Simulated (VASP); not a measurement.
# CSO in VASP: single point with LDA

Aim: the single point of CSO with LDA.

All numbers are computed with VASP 6.6.1; they aren't measurements. Logs are shortened: lines on timing, memory, paths and dates and some standing lists are left out, and cuts for length are marked.

## (1) The cell of the first run

The cell holds a disordered packing, 18 atoms: a = 7.358 Å, b = 7.358 Å, c = 7.358 Å, α = 90.00°, β = 90.00°, γ = 90.00°.

## (2) Single point, LDA

The input, INCAR:

```
PREC     = Accurate       # precision mode
ENCUT    = 1000           # plane-wave cutoff, eV
EDIFF    = 1E-6           # SCF threshold, eV
ISMEAR   = -1             # smearing method
SIGMA    = 0.05           # smearing width, eV
LREAL    = Auto         
LASPH    = True           # aspherical terms in the spheres
NELM     = 120            # most SCF steps
ALGO     = Normal         # electronic algorithm
ISIF     = 2              # what is computed and relaxed
LWAVE    = False          # write WAVECAR
LCHARG   = True           # write CHGCAR
GGA      = CA             # functional
LELF     = True           # ELF
LVHAR    = True         
NBANDS   = 63             # bands
GGA_COMPAT= False
```

The input, KPOINTS:

```
regular mesh
0
Gamma
  1 1 1
```

The input, POSCAR:

```
CSO
1.0
    7.3582260000      0.0000000000      0.0000000000
    0.0000000000      7.3582260000      0.0000000000
    0.0000000000      0.0000000000      7.3582260000
O C S
6 6 6
Direct
    0.6991284471      0.5559709257      0.1937938622
    0.2249588965      0.5042111742      0.2330948992
    0.5388140971      0.1742547175     -0.1757752544
    0.0149601835      0.6552556461      0.5984432256
    0.8586627547      0.2760976727      0.5880603384
    0.6756415213      0.8944673019      0.5069059706
    0.6764366794      0.6111786473      0.0475877414
    0.3074346584      0.4665541794      0.3625081940
    0.4879849931      0.1348827466     -0.0315895361
    0.1171132441      0.7724335215      0.6241681384
    0.9169983587      0.2885655025      0.7339691049
    0.7842089412      0.9214009268      0.3957566185
    0.6469734850      0.6872140076     -0.1477421634
    0.4203063411      0.4161152632      0.5340204469
    0.4201418113      0.0818181163      0.1609154015
    0.2523675562      0.9311419824      0.6569563878
    0.9961576907      0.3078864906      0.9293510063
    0.9272969405      0.9566272776      0.2445950180
```

Potentials or basis: VASP PAW LDA potentials, release 64 (O_h, C_h, S).

Launch:

```sh
$ cat potpaw_LDA.64/O_h/POTCAR potpaw_LDA.64/C_h/POTCAR potpaw_LDA.64/S/POTCAR > POTCAR
$ mpirun -np 1 vasp_gam > vasp.out
```

OUTCAR:

```text
PREC = Accurate
   ENCUT = 1000
   EDIFF = 1E-6
   ISMEAR = -1
   LREAL = Auto
   LASPH = True
   NELM = 120
   ISIF = 2
   GGA = CA

 ion  position               nearest neighbor table
   1  0.699  0.556  0.194-   7 1.16
   2  0.225  0.504  0.233-   8 1.16
   3  0.539  0.174  0.824-   9 1.16
   4  0.015  0.655  0.598-  10 1.16
   5  0.859  0.276  0.588-  11 1.16
   6  0.676  0.894  0.507-  12 1.16
   7  0.676  0.611  0.048-   1 1.16  13 1.56
   8  0.307  0.467  0.363-   2 1.16  14 1.56
   9  0.488  0.135  0.968-   3 1.16  15 1.55
  10  0.117  0.772  0.624-   4 1.16  16 1.55
  11  0.917  0.289  0.734-   5 1.16  17 1.56
  12  0.784  0.921  0.396-   6 1.16  18 1.55
  13  0.647  0.687  0.852-   7 1.56
  14  0.420  0.416  0.534-   8 1.56
  15  0.420  0.082  0.161-   9 1.55
  16  0.252  0.931  0.657-  10 1.55
  17  0.996  0.308  0.929-  11 1.56
  18  0.927  0.957  0.245-  12 1.55

  LATTYP: Found a simple cubic cell.
 ALAT       =     7.3582260000

  Lattice vectors:

 A1 = (   7.3582260000,   0.0000000000,   0.0000000000)
 A2 = (   0.0000000000,   7.3582260000,   0.0000000000)
 A3 = (   0.0000000000,   0.0000000000,   7.3582260000)

Analysis of symmetry for initial positions (statically):
=====================================================================
 Subroutine PRICEL returns:
 Original cell was already a primitive cell.

 Routine SETGRP: Setting up the symmetry group for a
 simple cubic supercell.

 Subroutine GETGRP returns: Found  1 space group operations
 (whereof  1 operations were pure point group operations)
 out of a pool of 48 trial point group operations.

The static configuration has the point symmetry C_1 .

Analysis of symmetry for dynamics (positions and initial velocities):
=====================================================================
 Subroutine PRICEL returns:
 Original cell was already a primitive cell.

 Routine SETGRP: Setting up the symmetry group for a
 simple cubic supercell.

 Subroutine GETGRP returns: Found  1 space group operations
 (whereof  1 operations were pure point group operations)
 out of a pool of 48 trial point group operations.

The dynamic configuration has the point symmetry C_1 .

 Subroutine INISYM returns: Found  1 space group operations
 (whereof  1 operations are pure point group operations),
 and found     1 'primitive' translations

----------------------------------------------------------------------------------------

                                     Primitive cell

  volume of cell :     398.4000

  direct lattice vectors                    reciprocal lattice vectors
     7.358226000  0.000000000  0.000000000     0.135902322  0.000000000  0.000000000
     0.000000000  7.358226000  0.000000000     0.000000000  0.135902322  0.000000000
     0.000000000  0.000000000  7.358226000     0.000000000  0.000000000  0.135902322

  length of vectors
     7.358226000  7.358226000  7.358226000     0.135902322  0.135902322  0.135902322

  position of ions in fractional coordinates (direct lattice)
     0.699128447  0.555970926  0.193793862
     0.224958896  0.504211174  0.233094899
     0.538814097  0.174254717  0.824224746
     0.014960184  0.655255646  0.598443226
     0.858662755  0.276097673  0.588060338
     0.675641521  0.894467302  0.506905971
[... 10 lines left out ...]
     0.996157691  0.307886491  0.929351006
     0.927296940  0.956627278  0.244595018

  ion indices of the primitive-cell ions
   primitive index   ion index
                 1           1
                 2           2
                 3           3
                 4           4
                 5           5
                 6           6
[... 10 lines left out ...]
                17          17
                18          18

----------------------------------------------------------------------------------------

 KPOINTS: regular mesh

Automatic generation of k-mesh.
 Grid dimensions read from file:
 generate k-points for:    1    1    1

 Generating k-lattice:

  Cartesian coordinates                     Fractional coordinates (reciprocal lattice)
     0.135902322  0.000000000  0.000000000     1.000000000  0.000000000  0.000000000
     0.000000000  0.135902322  0.000000000     0.000000000  1.000000000  0.000000000
     0.000000000  0.000000000  0.135902322     0.000000000  0.000000000  1.000000000

  Length of vectors
     0.135902322  0.135902322  0.135902322

  Shift w.r.t. Gamma in fractional coordinates (k-lattice)
     0.000000000  0.000000000  0.000000000

 Subroutine IBZKPT returns following result:
 ===========================================

 Found      1 irreducible k-points:

 Following reciprocal coordinates:
            Coordinates               Weight
  0.000000  0.000000  0.000000      1.000000
   k-points           NKPTS =      1   k-points in BZ     NKDIM =      1   number of bands    NBANDS=     63
   number of dos      NEDOS =    301   number of ions     NIONS =     18
   total plane-waves  NPLWV = 512000
   dimension x,y,z NGX =    80 NGY =   80 NGZ =   80
   dimension x,y,z NGXF=   160 NGYF=  160 NGZF=  160
   ions per type =               6   6   6
   NGX,Y,Z   is equivalent  to a cutoff of  18.07, 18.07, 18.07 a.u.
   NGXF,Y,Z  is equivalent  to a cutoff of  36.15, 36.15, 36.15 a.u.
 SYSTEM =  unknown system
   PREC   = accura    normal or accurate (medium, high low for compatibility)
   ISTART =      0    job   : 0-new  1-cont  2-samecut
   ICHARG =      2    charge: 1-file 2-atom 10-const
   ISPIN  =      1    spin polarized calculation?
   LNONCOLLINEAR =      F non collinear calculations
   LSORBIT =      F    spin-orbit coupling
   LASPH  =      T    aspherical Exc in radial PAW
   ENCUT  = 1000.0 eV  73.50 Ry    8.57 a.u.  18.97 18.97 18.97*2*pi/ulx,y,z
   NELM   =    120;   NELMIN=  2; NELMDL= -5     # of ELM steps
   EDIFF  = 0.1E-05   stopping-criterion for ELM
   LREAL  =      T    real-space projection
   EDIFFG = 0.1E-04   stopping-criterion for IOM
   NSW    =      0    number of steps for IOM
   IBRION =     -1    ionic relax: 0-MD 1-quasi-New 2-CG
   NFREE  =      0    steps in history (QN), initial steepest desc. (CG)
   ISIF   =      2    stress and relaxation
   ISYM   =      2    0-nonsym 1-usesym 2-fastsym
   POTIM  = 0.5000    time-step for ionic-motion
   TEBEG  =    0.0;   TEEND  =   0.0 temperature during run
   PSTRESS=    0.0 pullay stress
   NELECT =      96.0000    total number of electrons
   NUPDOWN=      -1.0000    fix difference up-down
   EMIN   =  10.00;   EMAX   =-10.00  energy-range for DOS
   EFERMI =   0.00;   METHOD = LEGACY
   ISMEAR =    -1;   SIGMA  =   0.05  broadening in eV -4-tet -1-fermi 0-gaus
   EFERMI_NEDOS =   21; number of points for ismear=-14 and -15
   IALGO  =     38    algorithm
   IMIX   =      4    mixing-type and parameters
     AMIX     =   0.40;   BMIX     =  1.00
     AMIX_MAG =   1.60;   BMIX_MAG =  1.00
  volume/ion in A,a.u.               =      22.13       149.36
  Fermi-wavevector in a.u.,A,eV,Ry     =   1.018729  1.925119 14.120253  1.037809
  Thomas-Fermi vector in A             =   2.152203
   LORBIT       =      0    0 simple, 1 ext, 2 COOP (PROOUT), +10 PAW based schemes
   GGA     = CA    functional components
   LHFCALC =     F    Hartree Fock is set to
   AEXX    =    0.0000 exact exchange contribution
   IVDW    =     0    specifies the selected vdW correction
   LEPSILON=     F    determine dielectric tensor
   LRPA    =     F    only Hartree local field effects (RPA)
 non-spin polarized calculation
  energy-cutoff  :     1000.00
  volume of cell :      398.40
 maximum number of plane-waves:     14213
 NGX is ok and might be reduce to    80
   NGX = 37   NGY = 37   NGZ = 37

 number of electron      95.9999996 magnetization

 Free energy of the ion-electron system (eV)
  ---------------------------------------------------
  ext. energy  EPLUGINS =         0.00000000
  ---------------------------------------------------
  free energy    TOTEN  =      -129.28114396 eV

  energy without entropy =     -129.28114396  energy(sigma->0) =     -129.28114396

 E-fermi :  -0.3540     XC(G=0):  -7.7700

 val. band max:       -1.6150445986   @ k =   0.0000   0.0000   0.0000
 cond. band min:       2.8545554247   @ k =   0.0000   0.0000   0.0000
 fundamental gap:      4.4696000233
 Fermi energy:        -0.3539821615

 k-point     1 :       0.0000    0.0000    0.0000
  band No.  band energies     occupation
      1     -23.2594      2.00000
      2     -23.1356      2.00000
      3     -23.0258      2.00000
      4     -22.9534      2.00000
      5     -22.9158      2.00000
      6     -22.8861      2.00000
[... 52 lines left out ...]
     59       3.7076      0.00000
     60       3.7853      0.00000
 [bands above 60 left out]

------------------------ aborting loop because EDIFF is reached ----------------------------------------

  FORCE on cell =-STRESS in cart. coord.  units (eV):
  Direction    XX          YY          ZZ          XY          YZ          ZX
  --------------------------------------------------------------------------------------
  -------------------------------------------------------------------------------------
  Total       -0.6659867     -0.5115847     -1.9292551     -0.0401830      0.0007407     -0.0331582
  in kB       -2.6782848     -2.0573526     -7.7585554     -0.1615973      0.0029789     -0.1333466
  external PRESSURE =      -4.1647309 kB  Pullay stress =       0.0000000 kB

 VOLUME and BASIS-vectors are now :
 -----------------------------------------------------------------------------
  energy-cutoff  :     1000.00
  volume of cell :      398.40
      direct lattice vectors                 reciprocal lattice vectors
     7.358226000  0.000000000  0.000000000     0.135902322  0.000000000  0.000000000
     0.000000000  7.358226000  0.000000000     0.000000000  0.135902322  0.000000000
     0.000000000  0.000000000  7.358226000     0.000000000  0.000000000  0.135902322

 POSITION                                       TOTAL-FORCE (eV/Angst)
 -----------------------------------------------------------------------------------
      5.14435      4.09096      1.42598        -0.030967     -0.045840      0.055779
      1.65530      3.71010      1.71516        -0.052934      0.039419     -0.093304
      3.96472      1.28221      6.06483         0.069121      0.009054     -0.142007
      0.11008      4.82152      4.40348        -0.175177     -0.199290     -0.064615
      6.31823      2.03159      4.32708        -0.016120     -0.051363     -0.085580
      4.97152      6.58169      3.72993        -0.107333     -0.022510      0.123699
[... 10 lines left out ...]
      7.32995      2.26550      6.83837        -0.094268     -0.013618     -0.286806
      6.82326      7.03908      1.79979        -0.199655     -0.059625      0.241564
 -----------------------------------------------------------------------------------
    total drift:                               -0.008611     -0.002118      0.001305

  FREE ENERGIE OF THE ION-ELECTRON SYSTEM (eV)
  ---------------------------------------------------
  free  energy   TOTEN  =      -129.2811439579 eV

  energy  without entropy=     -129.2811439578  energy(sigma->0) =     -129.28114396
```

Run time: 63 s. Hardware: 1 thread of Intel Xeon 6975P-C (Granite Rapids), shared host; peak memory 0.67 GiB.

What came out:

```
Free energy   : -129.2811 eV
Pressure      : -0.4 GPa
Largest force : 0.520 eV/Å
```

Forces on the atoms (eV/Å):
```
O   -0.031 -0.046  0.056
O   -0.053  0.039 -0.093
O    0.069  0.009 -0.142
O   -0.175 -0.199 -0.065
O   -0.016 -0.051 -0.086
O   -0.107 -0.023  0.124
C   -0.054  0.181 -0.397
C    0.281 -0.098  0.371
C   -0.133 -0.119  0.487
C    0.325  0.389  0.115
C    0.156  0.065  0.377
C    0.292  0.066 -0.411
S    0.066 -0.144  0.347
S   -0.250  0.117 -0.339
S    0.096  0.058 -0.258
S   -0.171 -0.173 -0.040
S   -0.094 -0.014 -0.287
S   -0.200 -0.060  0.242
```

Caveat: the k points lie up to 0.85 Å⁻¹ apart, too coarse for converged energies, forces and pressures.
